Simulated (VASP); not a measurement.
# B6Cl (Fm-3m) in VASP: a series of runs

Runs on B6Cl. Level: PBE. Tasks: single point, relaxation of cell and atoms.

All numbers are computed with VASP 6.6.1; they aren't measurements. Logs are shortened: lines on timing, memory, paths and dates and some standing lists are left out, and cuts for length are marked.

**1. The cell of the first run**

Symmetry: Fm-3m, No. 225, cubic system. Conventional cell: a = 6.081 Å, b = 6.081 Å, c = 6.081 Å, α = 90.00°, β = 90.00°, γ = 90.00°. B (site symmetry mmm) has 8 B at 2.15 Å and 2 Cl at 2.15 Å within 2.8 Å. Cl (site symmetry m-3m) has 12 B at 2.15 Å within 2.8 Å.

The cell was generated, and may not be a known phase.

**2. Single point, PBE**

INCAR

```
PREC     = Accurate       # precision mode
ENCUT    = 500            # plane-wave cutoff, eV
EDIFF    = 1E-6           # SCF threshold, eV
ISMEAR   = 0              # smearing method
SIGMA    = 0.1            # smearing width, eV
LREAL    = False          # projectors in reciprocal space
LASPH    = True           # aspherical terms in the spheres
NELM     = 120            # most SCF steps
ALGO     = Normal         # electronic algorithm
ISIF     = 2              # what is computed and relaxed
LWAVE    = False          # write WAVECAR
LCHARG   = False          # write CHGCAR
GGA      = PE             # functional
NBANDS   = 22             # bands
GGA_COMPAT= False
```

KPOINTS

```
regular mesh
0
Gamma
  4 4 4
```

POSCAR

```
B6Cl
1.0
    0.0000000000      3.0406407836      3.0406407836
    3.0406407836      0.0000000000      3.0406407836
    3.0406407836      3.0406407836      0.0000000000
B Cl
6 1
Direct
    0.5000000000      0.5000000000      0.0000000000
    0.5000000000      0.0000000000      0.5000000000
    0.0000000000      0.0000000000      0.5000000000
    0.0000000000      0.5000000000      0.0000000000
    0.0000000000      0.5000000000      0.5000000000
    0.5000000000      0.0000000000      0.0000000000
    0.0000000000      0.0000000000      0.0000000000
```

Potentials or basis: VASP PAW PBE potentials, release 64 (B, Cl).

The run is started by

```
> cat potpaw_PBE.64/B/POTCAR potpaw_PBE.64/Cl/POTCAR > POTCAR
> mpirun -np 1 vasp_std > vasp.out
```

OUTCAR:

```text
PREC = Accurate
   ENCUT = 500
   EDIFF = 1E-6
   ISMEAR = 0
   LREAL = False
   LASPH = True
   NELM = 120
   ISIF = 2
   GGA = PE

 ion  position               nearest neighbor table
   1  0.500  0.500  0.000-   4 2.15   6 2.15   2 2.15   5 2.15   2 2.15   6 2.15   7 2.15   4 2.15
                             5 2.15   7 2.15
   2  0.500  0.000  0.500-   3 2.15   6 2.15   1 2.15   6 2.15   7 2.15   1 2.15   5 2.15   3 2.15
                             5 2.15   7 2.15
   3  0.000  0.000  0.500-   2 2.15   5 2.15   7 2.15   4 2.15   6 2.15   7 2.15   4 2.15   5 2.15
                             2 2.15   6 2.15
   4  0.000  0.500  0.000-   1 2.15   5 2.15   7 2.15   3 2.15   5 2.15   3 2.15   6 2.15   7 2.15
                             1 2.15   6 2.15
   5  0.000  0.500  0.500-   3 2.15   4 2.15   1 2.15   4 2.15   7 2.15   2 2.15   3 2.15   7 2.15
                             1 2.15   2 2.15
   6  0.500  0.000  0.000-   1 2.15   2 2.15   7 2.15   2 2.15   3 2.15   1 2.15   4 2.15   3 2.15
                             4 2.15   7 2.15
   7  0.000  0.000  0.000-   3 2.15   4 2.15   6 2.15   2 2.15   3 2.15   5 2.15   1 2.15   4 2.15
                             5 2.15   1 2.15   2 2.15   6 2.15

  LATTYP: Found a face centered cubic cell.
 ALAT       =     6.0812815672

  Lattice vectors:

 A1 = (   0.0000000000,   3.0406407836,   3.0406407836)
 A2 = (   3.0406407836,   0.0000000000,   3.0406407836)
 A3 = (   3.0406407836,   3.0406407836,   0.0000000000)

Analysis of symmetry for initial positions (statically):
=====================================================================
 Subroutine PRICEL returns:
 Original cell was already a primitive cell.

 Routine SETGRP: Setting up the symmetry group for a
 face centered cubic supercell.

 Subroutine GETGRP returns: Found 48 space group operations
 (whereof 48 operations were pure point group operations)
 out of a pool of 48 trial point group operations.

The static configuration has the point symmetry O_h .

Analysis of symmetry for dynamics (positions and initial velocities):
=====================================================================
 Subroutine PRICEL returns:
 Original cell was already a primitive cell.

 Routine SETGRP: Setting up the symmetry group for a
 face centered cubic supercell.

 Subroutine GETGRP returns: Found 48 space group operations
 (whereof 48 operations were pure point group operations)
 out of a pool of 48 trial point group operations.

The dynamic configuration has the point symmetry O_h .

 Subroutine INISYM returns: Found 48 space group operations
 (whereof 48 operations are pure point group operations),
 and found     1 'primitive' translations

----------------------------------------------------------------------------------------

                                     Primitive cell

  volume of cell :      56.2245

  direct lattice vectors                    reciprocal lattice vectors
     0.000000000  3.040640784  3.040640784    -0.164439023  0.164439023  0.164439023
     3.040640784  0.000000000  3.040640784     0.164439023 -0.164439023  0.164439023
     3.040640784  3.040640784  0.000000000     0.164439023  0.164439023 -0.164439023

  length of vectors
     4.300115434  4.300115434  4.300115434     0.284816743  0.284816743  0.284816743

  position of ions in fractional coordinates (direct lattice)
     0.500000000  0.500000000  0.000000000
     0.500000000  0.000000000  0.500000000
     0.000000000  0.000000000  0.500000000
     0.000000000  0.500000000  0.000000000
     0.000000000  0.500000000  0.500000000
     0.500000000  0.000000000  0.000000000
     0.000000000  0.000000000  0.000000000

  ion indices of the primitive-cell ions
   primitive index   ion index
                 1           1
                 2           2
                 3           3
                 4           4
                 5           5
                 6           6
                 7           7

----------------------------------------------------------------------------------------

 KPOINTS: regular mesh

Automatic generation of k-mesh.
 Grid dimensions read from file:
 generate k-points for:    4    4    4

 Generating k-lattice:

  Cartesian coordinates                     Fractional coordinates (reciprocal lattice)
    -0.041109756  0.041109756  0.041109756     0.250000000  0.000000000  0.000000000
     0.041109756 -0.041109756  0.041109756     0.000000000  0.250000000  0.000000000
     0.041109756  0.041109756 -0.041109756     0.000000000  0.000000000  0.250000000

  Length of vectors
     0.071204186  0.071204186  0.071204186

  Shift w.r.t. Gamma in fractional coordinates (k-lattice)
     0.000000000  0.000000000  0.000000000

 Subroutine IBZKPT returns following result:
 ===========================================

 Found      8 irreducible k-points:

 Following reciprocal coordinates:
            Coordinates               Weight
  0.000000  0.000000  0.000000      1.000000
  0.250000  0.000000  0.000000      8.000000
  0.500000  0.000000  0.000000      4.000000
  0.250000  0.250000  0.000000      6.000000
  0.500000  0.250000  0.000000     24.000000
 -0.250000  0.250000  0.000000     12.000000
  0.500000  0.500000  0.000000      3.000000
 -0.250000  0.500000  0.250000      6.000000
   k-points           NKPTS =      8   k-points in BZ     NKDIM =      8   number of bands    NBANDS=     22
   number of dos      NEDOS =    301   number of ions     NIONS =      7
   total plane-waves  NPLWV =  32768
   dimension x,y,z NGX =    32 NGY =   32 NGZ =   32
   dimension x,y,z NGXF=    64 NGYF=   64 NGZF=   64
   ions per type =               6   1
   NGX,Y,Z   is equivalent  to a cutoff of  12.37, 12.37, 12.37 a.u.
   NGXF,Y,Z  is equivalent  to a cutoff of  24.74, 24.74, 24.74 a.u.
 SYSTEM =  unknown system
   PREC   = accura    normal or accurate (medium, high low for compatibility)
   ISTART =      0    job   : 0-new  1-cont  2-samecut
   ICHARG =      2    charge: 1-file 2-atom 10-const
   ISPIN  =      1    spin polarized calculation?
   LNONCOLLINEAR =      F non collinear calculations
   LSORBIT =      F    spin-orbit coupling
   LASPH  =      T    aspherical Exc in radial PAW
   ENCUT  =  500.0 eV  36.75 Ry    6.06 a.u.   7.84  7.84  7.84*2*pi/ulx,y,z
   NELM   =    120;   NELMIN=  2; NELMDL= -5     # of ELM steps
   EDIFF  = 0.1E-05   stopping-criterion for ELM
   LREAL  =      F    real-space projection
   EDIFFG = 0.1E-04   stopping-criterion for IOM
   NSW    =      0    number of steps for IOM
   IBRION =     -1    ionic relax: 0-MD 1-quasi-New 2-CG
   NFREE  =      0    steps in history (QN), initial steepest desc. (CG)
   ISIF   =      2    stress and relaxation
   ISYM   =      2    0-nonsym 1-usesym 2-fastsym
   POTIM  = 0.5000    time-step for ionic-motion
   TEBEG  =    0.0;   TEEND  =   0.0 temperature during run
   PSTRESS=    0.0 pullay stress
   NELECT =      25.0000    total number of electrons
   NUPDOWN=      -1.0000    fix difference up-down
   EMIN   =  10.00;   EMAX   =-10.00  energy-range for DOS
   EFERMI =   0.00;   METHOD = LEGACY
   ISMEAR =     0;   SIGMA  =   0.10  broadening in eV -4-tet -1-fermi 0-gaus
   EFERMI_NEDOS =   21; number of points for ismear=-14 and -15
   IALGO  =     38    algorithm
   IMIX   =      4    mixing-type and parameters
     AMIX     =   0.40;   BMIX     =  1.00
     AMIX_MAG =   1.60;   BMIX_MAG =  1.00
  volume/ion in A,a.u.               =       8.03        54.20
  Fermi-wavevector in a.u.,A,eV,Ry     =   1.249529  2.361268 21.243090  1.561323
  Thomas-Fermi vector in A             =   2.383565
   LORBIT       =      0    0 simple, 1 ext, 2 COOP (PROOUT), +10 PAW based schemes
   GGA     = PE    functional components
   LHFCALC =     F    Hartree Fock is set to
   AEXX    =    0.0000 exact exchange contribution
   IVDW    =     0    specifies the selected vdW correction
   LEPSILON=     F    determine dielectric tensor
   LRPA    =     F    only Hartree local field effects (RPA)
 non-spin polarized calculation
 Gauss-broadening in eV      SIGMA  =   0.10
  energy-cutoff  :      500.00
  volume of cell :       56.22
 maximum number of plane-waves:      1458
   NGX = 15   NGY = 15   NGZ = 15

 number of electron      24.9999999 magnetization

 Free energy of the ion-electron system (eV)
  ---------------------------------------------------
  ext. energy  EPLUGINS =         0.00000000
  ---------------------------------------------------
  free energy    TOTEN  =       -27.07039911 eV

  energy without entropy =      -27.04913557  energy(sigma->0) =      -27.05976734

 E-fermi :   8.4740     XC(G=0): -12.0713

 val. band max:        8.1139787547   @ k =  -0.2500   0.5000   0.2500
 cond. band min:       8.4899118642   @ k =   0.5000   0.2500   0.0000
 fundamental gap:      0.3759331095
 Fermi energy:         8.4739968185

 k-point     1 :       0.0000    0.0000    0.0000
  band No.  band energies     occupation
      1     -13.1426      2.00000
      2      -2.7553      2.00000
      3      -2.7553      2.00000
      4      -2.7553      2.00000
      5      -2.3520      2.00000
      6       0.5163      2.00000
[... 14 lines left out ...]
     21      14.1106      0.00000
     22      20.1118      0.00000

 k-point     2 :       0.2500    0.0000    0.0000
  band No.  band energies     occupation
      1     -12.9607      2.00000
      2      -4.8408      2.00000
      3      -2.8263      2.00000
      4      -2.8263      2.00000
      5      -1.2843      2.00000
      6       0.8791      2.00000
[... 14 lines left out ...]
     21      16.0594      0.00000
     22      17.8034      0.00000
[... 123 lines left out ...]
     21      14.2005      0.00000
     22      15.8173      0.00000

 k-point     8 :      -0.2500    0.5000    0.2500
  band No.  band energies     occupation
      1     -12.6293      2.00000
      2      -4.9989      2.00000
      3      -4.9989      2.00000
      4      -3.8089      2.00000
      5       1.0927      2.00000
      6       1.0927      2.00000
[... 14 lines left out ...]
     21      13.6945      0.00000
     22      14.7104      0.00000

------------------------ aborting loop because EDIFF is reached ----------------------------------------

  FORCE on cell =-STRESS in cart. coord.  units (eV):
  Direction    XX          YY          ZZ          XY          YZ          ZX
  --------------------------------------------------------------------------------------
  -------------------------------------------------------------------------------------
  Total        0.0963490      0.0963490      0.0963490      0.0000000      0.0000000     -0.0000000
  in kB        2.7455683      2.7455683      2.7455683      0.0000000      0.0000000     -0.0000000
  external PRESSURE =       2.7455683 kB  Pullay stress =       0.0000000 kB

 VOLUME and BASIS-vectors are now :
 -----------------------------------------------------------------------------
  energy-cutoff  :      500.00
  volume of cell :       56.22
      direct lattice vectors                 reciprocal lattice vectors
     0.000000000  3.040640784  3.040640784    -0.164439023  0.164439023  0.164439023
     3.040640784  0.000000000  3.040640784     0.164439023 -0.164439023  0.164439023
     3.040640784  3.040640784  0.000000000     0.164439023  0.164439023 -0.164439023

 POSITION                                       TOTAL-FORCE (eV/Angst)
 -----------------------------------------------------------------------------------
      1.52032      1.52032      3.04064         0.000000     -0.000000      0.000000
      1.52032      3.04064      1.52032        -0.000000     -0.000000      0.000000
      1.52032      1.52032      0.00000         0.000000      0.000000      0.000000
      1.52032      0.00000      1.52032        -0.000000     -0.000000      0.000000
      3.04064      1.52032      1.52032         0.000000     -0.000000     -0.000000
      0.00000      1.52032      1.52032         0.000000     -0.000000     -0.000000
      0.00000      0.00000      0.00000         0.000000     -0.000000      0.000000
 -----------------------------------------------------------------------------------
    total drift:                               -0.000000     -0.000000     -0.000000

  FREE ENERGIE OF THE ION-ELECTRON SYSTEM (eV)
  ---------------------------------------------------
  free  energy   TOTEN  =       -27.0703991053 eV

  energy  without entropy=      -27.0491355742  energy(sigma->0) =      -27.05976734
```

Wall time 13 s (1 thread of Intel Xeon 8481C, shared host); peak memory 0.17 GiB.

What came out:

| Quantity | Value |
| --- | --- |
| Free energy | -27.0704 eV |
| Pressure | 0.3 GPa |
| Band gap on the k mesh | zero (an odd number of electrons rules out a gap without spin polarisation) |

Caveat: the k points lie up to 0.45 Å⁻¹ apart, too coarse for converged energies and pressures of a metal; an odd number of electrons without spin polarisation forces a metal; a magnetic or distorted state may lie lower.

**3. Single point, PBE**

INCAR

```
  PREC = Accurate
  ENCUT = 500
  EDIFF = 1E-6
  ISMEAR = 0
  SIGMA = 0.1
  LREAL = False
  LASPH = True
  NELM = 120
  ALGO = Normal
  ISIF = 2
  LWAVE = False
  LCHARG = False
  GGA = PE
  NBANDS = 22
  GGA_COMPAT = False
```

KPOINTS

```
regular mesh
0
Gamma
  6 6 6
```

POSCAR is that of step 2.

Potentials or basis: VASP PAW PBE potentials, release 64 (B, Cl).

The run is started by

```
> cat potpaw_PBE.64/B/POTCAR potpaw_PBE.64/Cl/POTCAR > POTCAR
> mpirun -np 1 vasp_std > vasp.out
```

Wall time 32 s (1 thread of Intel Xeon 8481C, shared host); peak memory 0.17 GiB.

Results (log left out):

* Free energy: -26.3649 eV
* Pressure: 0.9 GPa
* Band gap on the k mesh: zero (an odd number of electrons rules out a gap without spin polarisation)

Levels at points of the mesh, in eV from the Fermi level:
```csv
k point,band 10,band 11,band 12,band 13,band 14,band 15,band 16,band 17
"(0.00, 0.00, 0.00)",-4.03,-4.03,-4.03,-0.98,-0.98,3.91,3.91,3.91
"(0.50, 0.00, 0.00)",-3.14,-1.63,-1.63,-1.28,-1.28,3.02,4.07,4.70
"(0.50, 0.50, 0.00)",-2.53,-2.53,-1.99,-0.07,1.39,1.39,1.57,2.93
```

Caveat: an odd number of electrons without spin polarisation forces a metal; a magnetic or distorted state may lie lower.

(Continued in part 2 of 2.)

The gap in the log of VASP goes by the Fermi energy; the results here count the filled bands.